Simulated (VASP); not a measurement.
# Pb (R-3m) in VASP: single point with LDA

Aim: the single point of Pb with LDA.

Program: VASP 6.6.1. These are calculated values, not measurements. Logs are shortened: lines on timing, memory, paths and dates and some standing lists are left out, and cuts for length are marked.

### Step 1. The cell of the first run

It takes space group R-3m (No. 166, trigonal). Conventional cell: a = 4.936 Å, b = 4.936 Å, c = 11.556 Å, α = 90.00°, β = 90.00°, γ = 120.00°. Within 3.8 Å of Pb (site symmetry 3m) lie 4 Pb at 2.89 to 3.01 Å.

### Step 2. Single point, LDA (equal xy, yz and zx shear strains of -3 %)

The input, INCAR:

```
  PREC = Accurate
  ENCUT = 520
  EDIFF = 1E-7
  ISMEAR = -1
  SIGMA = 0.05
  LREAL = False
  LASPH = True
  NELM = 60
  ALGO = Normal
  ISIF = 2
  LWAVE = False
  LCHARG = False
  GGA = CA
  NBANDS = 21
```

The input, KPOINTS:

```
regular mesh
0
Gamma
  8 8 8
```

The input, POSCAR:

```
Pb
1.0
   -0.1031700017      3.3874150547      3.3874150547
    3.3874150547     -0.1031700017      3.3874150547
    3.3874150547      3.3874150547     -0.1031700017
Pb
2
Direct
    0.0000000000      0.0000000000      0.0000000000
    0.2500000000      0.2500000000      0.2500000000
```

Potentials or basis: VASP PAW LDA potentials, release 64 (Pb_d).

Command:

```bash
cat potpaw_LDA.64/Pb_d/POTCAR > POTCAR
mpirun -np 1 vasp_std > vasp.out
```

OUTCAR:

```text
PREC = Accurate
   ENCUT = 520
   EDIFF = 1E-7
   ISMEAR = -1
   LREAL = False
   LASPH = True
   NELM = 60
   ISIF = 2
   GGA = CA

 ion  position               nearest neighbor table
   1  0.000  0.000  0.000-   2 2.89   2 3.01   2 3.01   2 3.01
   2  0.250  0.250  0.250-   1 2.89   1 3.01   1 3.01   1 3.01

  LATTYP: Found a trigonal (rhomboedric) cell.
 ALAT       =     4.7916391303
 COS(alpha) =     0.4693254694

  Lattice vectors:

 A1 = (  -0.1031700017,   3.3874150547,   3.3874150547)
 A2 = (   3.3874150547,  -0.1031700017,   3.3874150547)
 A3 = (   3.3874150547,   3.3874150547,  -0.1031700017)

Analysis of symmetry for initial positions (statically):
=====================================================================
 Subroutine PRICEL returns:
 Original cell was already a primitive cell.

 Routine SETGRP: Setting up the symmetry group for a
 trigonal (rhombohedral) supercell.

 Subroutine GETGRP returns: Found 12 space group operations
 (whereof  6 operations were pure point group operations)
 out of a pool of 12 trial point group operations.

The static configuration has the point symmetry C_3v.
 The point group associated with its full space group is D_3d.

Analysis of symmetry for dynamics (positions and initial velocities):
=====================================================================
 Subroutine PRICEL returns:
 Original cell was already a primitive cell.

 Routine SETGRP: Setting up the symmetry group for a
 trigonal (rhombohedral) supercell.

 Subroutine GETGRP returns: Found 12 space group operations
 (whereof  6 operations were pure point group operations)
 out of a pool of 12 trial point group operations.

The dynamic configuration has the point symmetry C_3v.
 The point group associated with its full space group is D_3d.

 Subroutine INISYM returns: Found 12 space group operations
 (whereof  6 operations are pure point group operations),
 and found     1 'primitive' translations

----------------------------------------------------------------------------------------

                                     Primitive cell

  volume of cell :      81.2887

  direct lattice vectors                    reciprocal lattice vectors
    -0.103170002  3.387415055  3.387415055    -0.141027373  0.145457552  0.145457552
     3.387415055 -0.103170002  3.387415055     0.145457552 -0.141027373  0.145457552
     3.387415055  3.387415055 -0.103170002     0.145457552  0.145457552 -0.141027373

  length of vectors
     4.791639130  4.791639130  4.791639130     0.249408338  0.249408338  0.249408338

  position of ions in fractional coordinates (direct lattice)
     0.000000000  0.000000000  0.000000000
     0.250000000  0.250000000  0.250000000

  ion indices of the primitive-cell ions
   primitive index   ion index
                 1           1
                 2           2

----------------------------------------------------------------------------------------

 KPOINTS: regular mesh

Automatic generation of k-mesh.
 Grid dimensions read from file:
 generate k-points for:    8    8    8

 Generating k-lattice:

  Cartesian coordinates                     Fractional coordinates (reciprocal lattice)
    -0.017628422  0.018182194  0.018182194     0.125000000  0.000000000  0.000000000
     0.018182194 -0.017628422  0.018182194     0.000000000  0.125000000  0.000000000
     0.018182194  0.018182194 -0.017628422     0.000000000  0.000000000  0.125000000

  Length of vectors
     0.031176042  0.031176042  0.031176042

  Shift w.r.t. Gamma in fractional coordinates (k-lattice)
     0.000000000  0.000000000  0.000000000

 Subroutine IBZKPT returns following result:
 ===========================================

 Found     65 irreducible k-points:

 Following reciprocal coordinates:
            Coordinates               Weight
  0.000000  0.000000  0.000000      1.000000
  0.125000  0.000000  0.000000      6.000000
  0.250000  0.000000  0.000000      6.000000
  0.375000 -0.000000 -0.000000      6.000000
  0.500000  0.000000  0.000000      3.000000
  0.125000  0.125000  0.000000      6.000000
[... 16 lines left out ...]
  0.250000  0.125000  0.125000      6.000000
  0.375000  0.125000  0.125000      6.000000
 [... further k-points ...]
   k-points           NKPTS =     65   k-points in BZ     NKDIM =     65   number of bands    NBANDS=     21
   number of dos      NEDOS =    301   number of ions     NIONS =      2
   total plane-waves  NPLWV =  46656
   dimension x,y,z NGX =    36 NGY =   36 NGZ =   36
   dimension x,y,z NGXF=    72 NGYF=   72 NGZF=   72
   ions per type =               2
   NGX,Y,Z   is equivalent  to a cutoff of  12.49, 12.49, 12.49 a.u.
   NGXF,Y,Z  is equivalent  to a cutoff of  24.98, 24.98, 24.98 a.u.
 SYSTEM =  unknown system
   PREC   = accura    normal or accurate (medium, high low for compatibility)
   ISTART =      0    job   : 0-new  1-cont  2-samecut
   ICHARG =      2    charge: 1-file 2-atom 10-const
   ISPIN  =      1    spin polarized calculation?
   LNONCOLLINEAR =      F non collinear calculations
   LSORBIT =      F    spin-orbit coupling
   LASPH  =      T    aspherical Exc in radial PAW
   ENCUT  =  520.0 eV  38.22 Ry    6.18 a.u.   8.91  8.91  8.91*2*pi/ulx,y,z
   NELM   =     60;   NELMIN=  2; NELMDL= -5     # of ELM steps
   EDIFF  = 0.1E-06   stopping-criterion for ELM
   LREAL  =      F    real-space projection
   EDIFFG = 0.1E-05   stopping-criterion for IOM
   NSW    =      0    number of steps for IOM
   IBRION =     -1    ionic relax: 0-MD 1-quasi-New 2-CG
   NFREE  =      0    steps in history (QN), initial steepest desc. (CG)
   ISIF   =      2    stress and relaxation
   ISYM   =      2    0-nonsym 1-usesym 2-fastsym
   POTIM  = 0.5000    time-step for ionic-motion
   TEBEG  =    0.0;   TEEND  =   0.0 temperature during run
   PSTRESS=    0.0 pullay stress
   NELECT =      28.0000    total number of electrons
   NUPDOWN=      -1.0000    fix difference up-down
   EMIN   =  10.00;   EMAX   =-10.00  energy-range for DOS
   EFERMI =   0.00;   METHOD = LEGACY
   ISMEAR =    -1;   SIGMA  =   0.05  broadening in eV -4-tet -1-fermi 0-gaus
   EFERMI_NEDOS =   21; number of points for ismear=-14 and -15
   IALGO  =     38    algorithm
   IMIX   =      4    mixing-type and parameters
     AMIX     =   0.40;   BMIX     =  1.00
     AMIX_MAG =   1.60;   BMIX_MAG =  1.00
  volume/ion in A,a.u.               =      40.64       274.28
  Fermi-wavevector in a.u.,A,eV,Ry     =   1.147583  2.168617 17.918144  1.316946
  Thomas-Fermi vector in A             =   2.284262
   LORBIT       =      0    0 simple, 1 ext, 2 COOP (PROOUT), +10 PAW based schemes
   GGA     = CA    functional components
   LHFCALC =     F    Hartree Fock is set to
   AEXX    =    0.0000 exact exchange contribution
   IVDW    =     0    specifies the selected vdW correction
   LEPSILON=     F    determine dielectric tensor
   LRPA    =     F    only Hartree local field effects (RPA)
 non-spin polarized calculation
  energy-cutoff  :      520.00
  volume of cell :       81.29
 maximum number of plane-waves:      2213
   NGX = 17   NGY = 17   NGZ = 17

 number of electron      27.9999994 magnetization

 Free energy of the ion-electron system (eV)
  ---------------------------------------------------
  ext. energy  EPLUGINS =         0.00000000
  ---------------------------------------------------
  free energy    TOTEN  =        -7.86553639 eV

  energy without entropy =       -7.86121158  energy(sigma->0) =       -7.86337398

 E-fermi :   4.0857     XC(G=0):  -8.7657

 val. band max:        4.0831637272   @ k =   0.1250   0.0000   0.0000
 cond. band min:       4.1112401079   @ k =   0.2500   0.1250   0.1250
 fundamental gap:      0.0280763808
 Fermi energy:         4.0856634131

 k-point     1 :       0.0000    0.0000    0.0000
  band No.  band energies     occupation
      1     -13.1861      2.00000
      2     -13.0666      2.00000
      3     -13.0666      2.00000
      4     -13.0273      2.00000
      5     -13.0273      2.00000
      6     -12.6181      2.00000
[... 13 lines left out ...]
     20      11.9110      0.00000
     21      11.9112      0.00000

 k-point     2 :       0.1250    0.0000    0.0000
  band No.  band energies     occupation
      1     -13.1931      2.00000
      2     -13.0867      2.00000
      3     -13.0655      2.00000
      4     -13.0101      2.00000
      5     -13.0045      2.00000
      6     -12.6290      2.00000
[... 13 lines left out ...]
     20      11.2823      0.00000
     21      11.4953      0.00000

 k-point     3 :       0.2500    0.0000    0.0000
  band No.  band energies     occupation
      1     -13.2040      2.00000
      2     -13.1086      2.00000
      3     -13.0624      2.00000
      4     -12.9787      2.00000
      5     -12.9754      2.00000
      6     -12.6421      2.00000
[... 13 lines left out ...]
     20      11.0369      0.00000
     21      11.4042      0.00000

 k-point     4 :       0.3750   -0.0000   -0.0000
  band No.  band energies     occupation
      1     -13.2096      2.00000
      2     -13.1196      2.00000
      3     -13.0596      2.00000
      4     -12.9675      2.00000
      5     -12.9464      2.00000
      6     -12.6599      2.00000
[... 13 lines left out ...]
     20      11.5433      0.00000
     21      12.0568      0.00000

 k-point     5 :       0.5000    0.0000    0.0000
  band No.  band energies     occupation
      1     -13.2108      2.00000
      2     -13.1224      2.00000
      3     -13.0586      2.00000
      4     -12.9658      2.00000
      5     -12.9358      2.00000
      6     -12.6695      2.00000
[... 13 lines left out ...]
     20      11.7518      0.00000
     21      12.1670      0.00000

 k-point     6 :       0.1250    0.1250    0.0000
  band No.  band energies     occupation
      1     -13.1914      2.00000
      2     -13.0895      2.00000
      3     -13.0814      2.00000
      4     -13.0077      2.00000
      5     -12.9784      2.00000
      6     -12.6708      2.00000
[... 13 lines left out ...]
     20      10.3608      0.00000
     21      12.2480      0.00000

 k-point     7 :       0.2500    0.1250    0.0000
  band No.  band energies     occupation
      1     -13.1983      2.00000
      2     -13.1139      2.00000
      3     -13.0770      2.00000
      4     -12.9805      2.00000
      5     -12.9432      2.00000
      6     -12.7090      2.00000
[... 13 lines left out ...]
     20      10.4053      0.00000
     21      12.0184      0.00000
[... 291 lines left out ...]
      1     -13.2258      2.00000
      2     -13.1689      2.00000
      3     -13.0019      2.00000
      4     -12.8905      2.00000
      5     -12.8327      2.00000
      6     -12.8006      2.00000
[... 13 lines left out ...]
     20      12.3407      0.00000
     21      13.8533      0.00000

 k-point    21 :       0.5000    0.5000    0.0000
  band No.  band energies     occupation
      1     -13.2129      2.00000
      2     -13.1447      2.00000
      3     -13.0074      2.00000
      4     -13.0016      2.00000
      5     -12.8110      2.00000
      6     -12.7730      2.00000
[... 13 lines left out ...]
     20      12.4589      0.00000
     21      14.1596      0.00000

 k-point    22 :       0.1250    0.1250    0.1250
  band No.  band energies     occupation
      1     -13.1807      2.00000
      2     -13.0931      2.00000
      3     -13.0931      2.00000
      4     -12.9907      2.00000
      5     -12.9907      2.00000
      6     -12.6408      2.00000
[... 13 lines left out ...]
     20      11.2294      0.00000
     21      11.2294      0.00000

 k-point    23 :       0.2500    0.1250    0.1250
  band No.  band energies     occupation
      1     -13.1835      2.00000
      2     -13.1172      2.00000
      3     -13.0869      2.00000
      4     -12.9787      2.00000
      5     -12.9538      2.00000
      6     -12.6769      2.00000
[... 13 lines left out ...]
     20      10.5807      0.00000
     21      10.9540      0.00000

 k-point    24 :       0.3750    0.1250    0.1250
  band No.  band energies     occupation
      1     -13.1971      2.00000
      2     -13.1326      2.00000
      3     -13.0705      2.00000
      4     -12.9538      2.00000
      5     -12.9283      2.00000
      6     -12.6947      2.00000
[... 13 lines left out ...]
     20      10.7336      0.00000
     21      11.9369      0.00000

 [... further k-points ...]

------------------------ aborting loop because EDIFF is reached ----------------------------------------

  FORCE on cell =-STRESS in cart. coord.  units (eV):
  Direction    XX          YY          ZZ          XY          YZ          ZX
  --------------------------------------------------------------------------------------
  -------------------------------------------------------------------------------------
  Total       -0.2834312     -0.2834312     -0.2834312      0.5619619      0.5619619      0.5619619
  in kB       -5.5863457     -5.5863457     -5.5863457     11.0761053     11.0761053     11.0761053
  external PRESSURE =      -5.5863457 kB  Pullay stress =       0.0000000 kB

 VOLUME and BASIS-vectors are now :
 -----------------------------------------------------------------------------
  energy-cutoff  :      520.00
  volume of cell :       81.29
      direct lattice vectors                 reciprocal lattice vectors
    -0.103170002  3.387415055  3.387415055    -0.141027373  0.145457552  0.145457552
     3.387415055 -0.103170002  3.387415055     0.145457552 -0.141027373  0.145457552
     3.387415055  3.387415055 -0.103170002     0.145457552  0.145457552 -0.141027373

 POSITION                                       TOTAL-FORCE (eV/Angst)
 -----------------------------------------------------------------------------------
      0.00000      0.00000      0.00000        -0.222650     -0.222650     -0.222650
      1.66792      1.66792      1.66792         0.222650      0.222650      0.222650
 -----------------------------------------------------------------------------------
    total drift:                                0.000000      0.000000     -0.000000

  FREE ENERGIE OF THE ION-ELECTRON SYSTEM (eV)
  ---------------------------------------------------
  free  energy   TOTEN  =        -7.8655363887 eV

  energy  without entropy=       -7.8612115792  energy(sigma->0) =       -7.86337398
```

Run time: 3.1 min. Hardware: 1 thread of Intel Xeon 8259CL, shared host; peak memory 0.19 GiB.

Results:

| Quantity | Value |
| --- | --- |
| Free energy | -7.8655 eV |
| Pressure | -0.6 GPa |
| Largest force | 0.386 eV/Å |
| Band gap on the k mesh | zero (bands 14 and 15 overlap by 1.31 eV) |

Forces on the atoms (eV/Å):
```
Pb  -0.223 -0.223 -0.223
Pb   0.223  0.223  0.223
```

Levels at points of the mesh, in eV from the Fermi level:
| k point | band 12 | band 13 | band 14 | band 15 | band 16 | band 17 |
| --- | --- | --- | --- | --- | --- | --- |
| (0.00, 0.00, 0.00) | -3.99 | 0.37 | 0.37 | 0.37 | 2.20 | 2.20 |
| (0.50, 0.00, 0.00) | -7.08 | -0.98 | -0.74 | -0.70 | 3.34 | 3.71 |
| (0.50, 0.50, 0.00) | -8.39 | -2.11 | -1.90 | 0.69 | 0.90 | 6.94 |
| (0.50, 0.50, 0.50) | -7.36 | -1.16 | -0.94 | -0.94 | 3.39 | 3.39 |

Caveat: the cell differs from its parent crystal (equal xy, yz and zx shear strains of -3 %); spin-orbit coupling is left out, which moves the levels of the heavy elements.

The gap in the log of VASP goes by the Fermi energy; the results here count the filled bands.